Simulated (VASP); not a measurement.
A run of VASP 6.6.1 is set up as follows.

The input INCAR:

```
SYSTEM = CdTe
ALGO     = Normal         ! electronic algorithm
EDIFF    = 1E-7           ! SCF threshold, eV
ENCUT    = 520            ! plane-wave cutoff, eV
GGA      = PE             ! functional
ISIF     = 2              ! what is computed and relaxed
ISMEAR   = -1             ! smearing method
LASPH    = .TRUE.         ! aspherical terms in the spheres
LCHARG   = .TRUE.         ! write CHGCAR
LELF     = .TRUE.         ! ELF
LREAL    = .FALSE.        ! projectors in reciprocal space
LVHAR    = .TRUE.       
LWAVE    = .FALSE.        ! write WAVECAR
NBANDS   = 26             ! bands
NELM     = 60             ! most SCF steps
PREC     = Accurate       ! precision mode
SIGMA    = 0.08           ! smearing width, eV
```

File KPOINTS:

```
k-points
0
G
  3 5 5
  0 0 0
```

The input POSCAR:

```
CdTe
1.0
    0.0000000000      6.5642271124      6.5642271124
    3.2821135562      0.0000000000      3.2821135562
    3.2821135562      3.2821135562      0.0000000000
Cd Te
2 2
Direct
    0.0025202510     -0.0203659925      0.0154834679
    0.5172929641     -0.0025506430     -0.0085251468
    0.3633350826      0.7505538604      0.7742903944
    0.8692097946      0.7696356195      0.7195794599
```

Potentials or basis: VASP PAW PBE potentials, release 64 (Cd, Te).

Launch:

```sh
$ cat potpaw_PBE.64/Cd/POTCAR potpaw_PBE.64/Te/POTCAR > POTCAR
$ mpirun -np 1 vasp_std > vasp.out
```

Problem. Predict the largest force.

Solution. 1.229 eV/Å.

Problem. Estimate the pressure.

Solution. 1.8 GPa.

Problem. Estimate the band gap on the k mesh.

Solution. 0.58 eV, direct.

Forces in eV/Å, atoms in the order of the input:
```
Cd  -0.253 -0.938  0.336
Cd   0.648 -0.510 -0.801
Te  -0.438  0.231  0.629
Te   0.044  1.217 -0.165
```

Caveat: spin-orbit coupling is left out, which moves the levels of the heavy elements; forces of over 1 eV/Å act on the atoms, so gaps and moduli don't describe the material at rest. A hybrid or GW would open this gap; PBE tends to underestimate it.

Timing: the PBE single point behind this (4 atoms in its input) took 2.2 min on one MPI rank of Intel Xeon Platinum 8259CL (Skylake/Cascade Lake). The host was shared, so the time is rough.
